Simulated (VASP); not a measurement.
Set up this calculation in VASP 6.6.1, as the native input.

```
Task                   : relaxation of shape and atoms at fixed volume
Functional             : PBE
Potentials or basis    : VASP PAW PBE potentials, release 64 (Mg, Cd, S)
Cutoff                 : 600 eV
k mesh                 : 12 × 12 × 4
Occupations            : gaussian, width 0.1 eV
Spin                   : no spin polarisation
Dipole correction      : no
Further INCAR settings : ALGO = Normal; EDIFF = 1e-07; IBRION = 2; EDIFFG = -0.01; NSW = 50; ISIF = 4
```

The structure of Mg3CdS2 lies in POSCAR:

```
Mg3CdS2
1.0
    3.6985812303      0.0000000000      0.0000000000
   -1.8492906151      3.2030653034      0.0000000000
    0.0000000000      0.0000000000     10.9681460811
Mg Cd S
3 1 2
Direct
    0.0000000000      0.0000000000      0.5000000000
    0.3333333333      0.6666666667      0.2170768841
    0.6666666667      0.3333333333      0.7829231159
    0.0000000000      0.0000000000      0.0000000000
    0.3333333333      0.6666666667      0.6412989242
    0.6666666667      0.3333333333      0.3587010758
```

These files were run (other wordings do the same):

INCAR

```
SYSTEM = Mg3CdS2
ALGO = Normal
EDIFF = 1E-7
EDIFFG = -0.01
ENCUT = 600
GGA = PE
GGA_COMPAT = .FALSE.
IBRION = 2
ISIF = 4
ISMEAR = 0
LASPH = .TRUE.
LCHARG = .FALSE.
LREAL = .FALSE.
LWAVE = .FALSE.
NELM = 120
NELMIN = 4
NSW = 50
PREC = Accurate
SIGMA = 0.1
```

KPOINTS

```
k-points
0
G
  12 12 4
  0 0 0
```

Potentials or basis: VASP PAW PBE potentials, release 64 (Mg, Cd, S).

Run with:

```sh
$ cat potpaw_PBE.64/Mg/POTCAR potpaw_PBE.64/Cd/POTCAR potpaw_PBE.64/S/POTCAR > POTCAR
$ mpirun -np 1 vasp_std > vasp.out
```

It gave:

- Energy gained by relaxing: 0.3 meV/atom
- Ionic steps: 5
- Pressure after relaxing: -2.8 GPa
- Largest force after relaxing: 0.003 eV/Å
- Band gap on the k mesh: zero (bands 15 and 16 overlap by 0.25 eV)

Caveat: semilocal functionals underestimate gaps, and a narrow one can read as zero.

It took 9.9 min on 1 thread of Oxide Virtual Turin-like Processor, on a shared host, peak memory 0.41 GiB.
